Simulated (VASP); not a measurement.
# In3GaAs4 (P-4m2) in VASP: single point with PBE

Aim: the single point of In3GaAs4 with PBE.

Everything below comes from runs of VASP 6.6.1. Logs are shortened: lines on timing, memory, paths and dates and some standing lists are left out, and cuts for length are marked.

## (1) The cell of the first run

Symmetry: P-4m2, No. 115, tetragonal system. Conventional cell: a = 4.292 Å, b = 4.292 Å, c = 12.192 Å, α = 90.00°, β = 90.00°, γ = 90.00°. In (site symmetry 2mm) has 4 As at 2.66 to 2.67 Å within 3.5 Å. Within 3.5 Å of In (site symmetry -4m2) lie 4 As at 2.66 Å. Ga (site symmetry -4m2) has 4 As at 2.54 Å within 3.4 Å. Within 3.4 Å of As (site symmetry 2mm) lie 2 Ga at 2.54 Å and 2 In at 2.67 Å. As (site symmetry 2mm) has 4 In at 2.66 Å within 3.5 Å.

## (2) Single point, PBE

INCAR

```
  PREC = Accurate
  ENCUT = 520
  EDIFF = 1E-7
  ISMEAR = 0
  SIGMA = 0.1
  LREAL = F
  LASPH = T
  NELM = 60
  ALGO = Normal
  ISIF = 2
  LWAVE = F
  LCHARG = F
  GGA = PE
  NBANDS = 46
```

KPOINTS

```
Automatic mesh
0
Gamma
  8 8 4
```

POSCAR

```
In3GaAs4
1.0
    4.2918683954      0.0000000000      0.0000000000
    0.0000000000      4.2918683954      0.0000000000
    0.0000000000      0.0000000000     12.1924857535
In Ga As
3 1 4
Direct
    0.5000000000      0.5000000000      0.2415252723
    0.5000000000      0.5000000000      0.7584747277
    0.0000000000      0.0000000000      0.5000000000
    0.0000000000      0.0000000000      0.0000000000
    0.5000000000      0.0000000000      0.1114645574
    0.0000000000      0.5000000000      0.8885354426
    0.0000000000      0.5000000000      0.3707350799
    0.5000000000      0.0000000000      0.6292649201
```

Potentials or basis: VASP PAW PBE potentials, release 64 (In_d, Ga_d, As).

Started as:

```sh
cat potpaw_PBE.64/In_d/POTCAR potpaw_PBE.64/Ga_d/POTCAR potpaw_PBE.64/As/POTCAR > POTCAR
mpirun -np 1 vasp_std > vasp.out
```

OUTCAR:

```text
PREC = Accurate
   ENCUT = 520
   EDIFF = 1E-7
   ISMEAR = 0
   LREAL = F
   LASPH = T
   NELM = 60
   ISIF = 2
   GGA = PE

 ion  position               nearest neighbor table
   1  0.500  0.500  0.242-   7 2.66   7 2.66   5 2.67   5 2.67
   2  0.500  0.500  0.758-   8 2.66   8 2.66   6 2.67   6 2.67
   3  0.000  0.000  0.500-   7 2.66   8 2.66   7 2.66   8 2.66
   4  0.000  0.000  0.000-   5 2.54   6 2.54   6 2.54   5 2.54
   5  0.500  0.000  0.111-   4 2.54   4 2.54   1 2.67   1 2.67
   6  0.000  0.500  0.889-   4 2.54   4 2.54   2 2.67   2 2.67
   7  0.000  0.500  0.371-   1 2.66   1 2.66   3 2.66   3 2.66
   8  0.500  0.000  0.629-   2 2.66   2 2.66   3 2.66   3 2.66

  LATTYP: Found a simple tetragonal cell.
 ALAT       =     4.2918683954
 C/A-ratio  =     2.8408340215

  Lattice vectors:

 A1 = (   4.2918683954,   0.0000000000,   0.0000000000)
 A2 = (   0.0000000000,   4.2918683954,   0.0000000000)
 A3 = (   0.0000000000,   0.0000000000,  12.1924857535)

Analysis of symmetry for initial positions (statically):
=====================================================================
 Subroutine PRICEL returns:
 Original cell was already a primitive cell.

 Routine SETGRP: Setting up the symmetry group for a
 simple tetragonal supercell.

 Subroutine GETGRP returns: Found  8 space group operations
 (whereof  8 operations were pure point group operations)
 out of a pool of 16 trial point group operations.

The static configuration has the point symmetry D_2d.

Analysis of symmetry for dynamics (positions and initial velocities):
=====================================================================
 Subroutine PRICEL returns:
 Original cell was already a primitive cell.

 Routine SETGRP: Setting up the symmetry group for a
 simple tetragonal supercell.

 Subroutine GETGRP returns: Found  8 space group operations
 (whereof  8 operations were pure point group operations)
 out of a pool of 16 trial point group operations.

The dynamic configuration has the point symmetry D_2d.

 Subroutine INISYM returns: Found  8 space group operations
 (whereof  8 operations are pure point group operations),
 and found     1 'primitive' translations

----------------------------------------------------------------------------------------

                                     Primitive cell

  volume of cell :     224.5872

  direct lattice vectors                    reciprocal lattice vectors
     4.291868395  0.000000000  0.000000000     0.232998757  0.000000000  0.000000000
     0.000000000  4.291868395  0.000000000     0.000000000  0.232998757  0.000000000
     0.000000000  0.000000000 12.192485753     0.000000000  0.000000000  0.082017730

  length of vectors
     4.291868395  4.291868395 12.192485753     0.232998757  0.232998757  0.082017730

  position of ions in fractional coordinates (direct lattice)
     0.500000000  0.500000000  0.241525272
     0.500000000  0.500000000  0.758474728
     0.000000000  0.000000000  0.500000000
     0.000000000  0.000000000  0.000000000
     0.500000000  0.000000000  0.111464557
     0.000000000  0.500000000  0.888535443
     0.000000000  0.500000000  0.370735080
     0.500000000  0.000000000  0.629264920

  ion indices of the primitive-cell ions
   primitive index   ion index
                 1           1
                 2           2
                 3           3
                 4           4
                 5           5
                 6           6
                 7           7
                 8           8

----------------------------------------------------------------------------------------

 KPOINTS: Automatic mesh

Automatic generation of k-mesh.
 Grid dimensions read from file:
 generate k-points for:    8    8    4

 Generating k-lattice:

  Cartesian coordinates                     Fractional coordinates (reciprocal lattice)
     0.029124845  0.000000000  0.000000000     0.125000000  0.000000000  0.000000000
     0.000000000  0.029124845  0.000000000     0.000000000  0.125000000  0.000000000
     0.000000000  0.000000000  0.020504432     0.000000000  0.000000000  0.250000000

  Length of vectors
     0.029124845  0.029124845  0.020504432

  Shift w.r.t. Gamma in fractional coordinates (k-lattice)
     0.000000000  0.000000000  0.000000000

 Subroutine IBZKPT returns following result:
 ===========================================

 Found     45 irreducible k-points:

 Following reciprocal coordinates:
            Coordinates               Weight
  0.000000  0.000000  0.000000      1.000000
  0.125000  0.000000  0.000000      4.000000
  0.250000  0.000000  0.000000      4.000000
  0.375000  0.000000  0.000000      4.000000
  0.500000  0.000000  0.000000      2.000000
  0.125000  0.125000  0.000000      4.000000
[... 16 lines left out ...]
  0.375000  0.125000  0.250000     16.000000
  0.500000  0.125000  0.250000      8.000000
 [... further k-points ...]
   k-points           NKPTS =     45   k-points in BZ     NKDIM =     45   number of bands    NBANDS=     46
   number of dos      NEDOS =    301   number of ions     NIONS =      8
   total plane-waves  NPLWV =  98304
   dimension x,y,z NGX =    32 NGY =   32 NGZ =   96
   dimension x,y,z NGXF=    64 NGYF=   64 NGZF=  192
   ions per type =               3   1   4
   NGX,Y,Z   is equivalent  to a cutoff of  12.40, 12.40, 13.09 a.u.
   NGXF,Y,Z  is equivalent  to a cutoff of  24.79, 24.79, 26.18 a.u.
 SYSTEM =  unknown system
   PREC   = accura    normal or accurate (medium, high low for compatibility)
   ISTART =      0    job   : 0-new  1-cont  2-samecut
   ICHARG =      2    charge: 1-file 2-atom 10-const
   ISPIN  =      1    spin polarized calculation?
   LNONCOLLINEAR =      F non collinear calculations
   LSORBIT =      F    spin-orbit coupling
   LASPH  =      T    aspherical Exc in radial PAW
   ENCUT  =  520.0 eV  38.22 Ry    6.18 a.u.   7.98  7.98 22.67*2*pi/ulx,y,z
   NELM   =     60;   NELMIN=  2; NELMDL= -5     # of ELM steps
   EDIFF  = 0.1E-06   stopping-criterion for ELM
   LREAL  =      F    real-space projection
   EDIFFG = 0.1E-05   stopping-criterion for IOM
   NSW    =      0    number of steps for IOM
   IBRION =     -1    ionic relax: 0-MD 1-quasi-New 2-CG
   NFREE  =      0    steps in history (QN), initial steepest desc. (CG)
   ISIF   =      2    stress and relaxation
   ISYM   =      2    0-nonsym 1-usesym 2-fastsym
   POTIM  = 0.5000    time-step for ionic-motion
   TEBEG  =    0.0;   TEEND  =   0.0 temperature during run
   PSTRESS=    0.0 pullay stress
   NELECT =      72.0000    total number of electrons
   NUPDOWN=      -1.0000    fix difference up-down
   EMIN   =  10.00;   EMAX   =-10.00  energy-range for DOS
   EFERMI =   0.00;   METHOD = LEGACY
   ISMEAR =     0;   SIGMA  =   0.10  broadening in eV -4-tet -1-fermi 0-gaus
   EFERMI_NEDOS =   21; number of points for ismear=-14 and -15
   IALGO  =     38    algorithm
   IMIX   =      4    mixing-type and parameters
     AMIX     =   0.40;   BMIX     =  1.00
     AMIX_MAG =   1.60;   BMIX_MAG =  1.00
  volume/ion in A,a.u.               =      28.07       189.45
  Fermi-wavevector in a.u.,A,eV,Ry     =   1.120445  2.117335 17.080721  1.255398
  Thomas-Fermi vector in A             =   2.257092
   LORBIT       =      0    0 simple, 1 ext, 2 COOP (PROOUT), +10 PAW based schemes
   GGA     = PE    functional components
   LHFCALC =     F    Hartree Fock is set to
   AEXX    =    0.0000 exact exchange contribution
   IVDW    =     0    specifies the selected vdW correction
   LEPSILON=     F    determine dielectric tensor
   LRPA    =     F    only Hartree local field effects (RPA)
 non-spin polarized calculation
 Gauss-broadening in eV      SIGMA  =   0.10
  energy-cutoff  :      520.00
  volume of cell :      224.59
 maximum number of plane-waves:      6128
 NGX is ok and might be reduce to    32

 number of electron      72.0000030 magnetization

 Free energy of the ion-electron system (eV)
  ---------------------------------------------------
  ext. energy  EPLUGINS =         0.00000000
  ---------------------------------------------------
  free energy    TOTEN  =       -31.31092329 eV

  energy without entropy =      -31.31008534  energy(sigma->0) =      -31.31050432

 E-fermi :   3.8590     XC(G=0):  -8.9336

 val. band max:        3.8177190313   @ k =   0.0000   0.0000   0.0000
 cond. band min:       4.4084448842   @ k =   0.5000   0.0000   0.0000
 fundamental gap:      0.5907258528
 Fermi energy:         3.8590419002

 k-point     1 :       0.0000    0.0000    0.0000
  band No.  band energies     occupation
      1     -10.9904      2.00000
      2     -10.9483      2.00000
      3     -10.9483      2.00000
      4     -10.9251      2.00000
      5     -10.8858      2.00000
      6     -10.6198      2.00000
[... 38 lines left out ...]
     45       7.6393      0.00000
     46       7.6608      0.00000

 k-point     2 :       0.1250    0.0000    0.0000
  band No.  band energies     occupation
      1     -10.9889      2.00000
      2     -10.9513      2.00000
      3     -10.9482      2.00000
      4     -10.9238      2.00000
      5     -10.8866      2.00000
      6     -10.6158      2.00000
[... 38 lines left out ...]
     45       7.7381      0.00000
     46       8.0599      0.00000

 k-point     3 :       0.2500    0.0000    0.0000
  band No.  band energies     occupation
      1     -10.9861      2.00000
      2     -10.9576      2.00000
      3     -10.9478      2.00000
      4     -10.9208      2.00000
      5     -10.8885      2.00000
      6     -10.6071      2.00000
[... 38 lines left out ...]
     45       8.0831      0.00000
     46       8.7671      0.00000

 k-point     4 :       0.3750    0.0000    0.0000
  band No.  band energies     occupation
      1     -10.9850      2.00000
      2     -10.9623      2.00000
      3     -10.9474      2.00000
      4     -10.9178      2.00000
      5     -10.8904      2.00000
      6     -10.5992      2.00000
[... 920 lines left out ...]
     45       8.4380      0.00000
     46       8.8041      0.00000

 k-point    23 :       0.3750    0.1250    0.2500
  band No.  band energies     occupation
      1     -10.9850      2.00000
      2     -10.9665      2.00000
      3     -10.9433      2.00000
      4     -10.9175      2.00000
      5     -10.8912      2.00000
      6     -10.6027      2.00000
[... 38 lines left out ...]
     45       8.7846      0.00000
     46       9.0800      0.00000

 k-point    24 :       0.5000    0.1250    0.2500
  band No.  band energies     occupation
      1     -10.9855      2.00000
      2     -10.9680      2.00000
      3     -10.9426      2.00000
      4     -10.9162      2.00000
      5     -10.8920      2.00000
      6     -10.5966      2.00000
[... 38 lines left out ...]
     45       8.8148      0.00000
     46       8.9049      0.00000

 [... further k-points ...]
[... 5 lines left out ...]
  --------------------------------------------------------------------------------------
  -------------------------------------------------------------------------------------
  Total        0.0967101      0.0967101      0.1008718      0.0000000      0.0000000      0.0000000
  in kB        0.6899179      0.6899179      0.7196072      0.0000000      0.0000000      0.0000000
  external PRESSURE =       0.6998143 kB  Pullay stress =       0.0000000 kB

 VOLUME and BASIS-vectors are now :
 -----------------------------------------------------------------------------
  energy-cutoff  :      520.00
  volume of cell :      224.59
      direct lattice vectors                 reciprocal lattice vectors
     4.291868395  0.000000000  0.000000000     0.232998757  0.000000000  0.000000000
     0.000000000  4.291868395  0.000000000     0.000000000  0.232998757  0.000000000
     0.000000000  0.000000000 12.192485753     0.000000000  0.000000000  0.082017730

 POSITION                                       TOTAL-FORCE (eV/Angst)
 -----------------------------------------------------------------------------------
      2.14593      2.14593      2.94479        -0.000000     -0.000000     -0.001257
      2.14593      2.14593      9.24769        -0.000000      0.000000      0.001257
      0.00000      0.00000      6.09624        -0.000000      0.000000     -0.000000
      0.00000      0.00000      0.00000        -0.000000      0.000000     -0.000000
      2.14593      0.00000      1.35903        -0.000000      0.000000      0.007546
      0.00000      2.14593     10.83346         0.000000      0.000000     -0.007546
      0.00000      2.14593      4.52018         0.000000      0.000000     -0.000302
      2.14593      0.00000      7.67230        -0.000000      0.000000      0.000302
 -----------------------------------------------------------------------------------
    total drift:                                0.000000     -0.000000      0.000000

  FREE ENERGIE OF THE ION-ELECTRON SYSTEM (eV)
  ---------------------------------------------------
  free  energy   TOTEN  =       -31.3109232899 eV

  energy  without entropy=      -31.3100853444  energy(sigma->0) =      -31.31050432
```

Run time: 3.7 min. Hardware: 1 thread of Intel Xeon 6975P-C (Granite Rapids), shared host; peak memory 0.56 GiB.

Results:

| Item | Value |
| --- | --- |
| Free energy | -31.3109 eV |
| Pressure | 0.1 GPa |
| Largest force | 0.008 eV/Å |
| Band gap on the k mesh | zero (filled and empty bands touch) |

Forces on the atoms (eV/Å):
```
In   0.000  0.000 -0.001
In   0.000  0.000  0.001
In   0.000  0.000  0.000
Ga   0.000  0.000  0.000
As   0.000  0.000  0.008
As   0.000  0.000 -0.008
As   0.000  0.000  0.000
As   0.000  0.000  0.000
```

Caveat: semilocal functionals underestimate gaps, and a narrow one can read as zero; spin-orbit coupling is left out, which moves the levels of the heavy elements.

The gap in the log of VASP goes by the Fermi energy; the results here count the filled bands.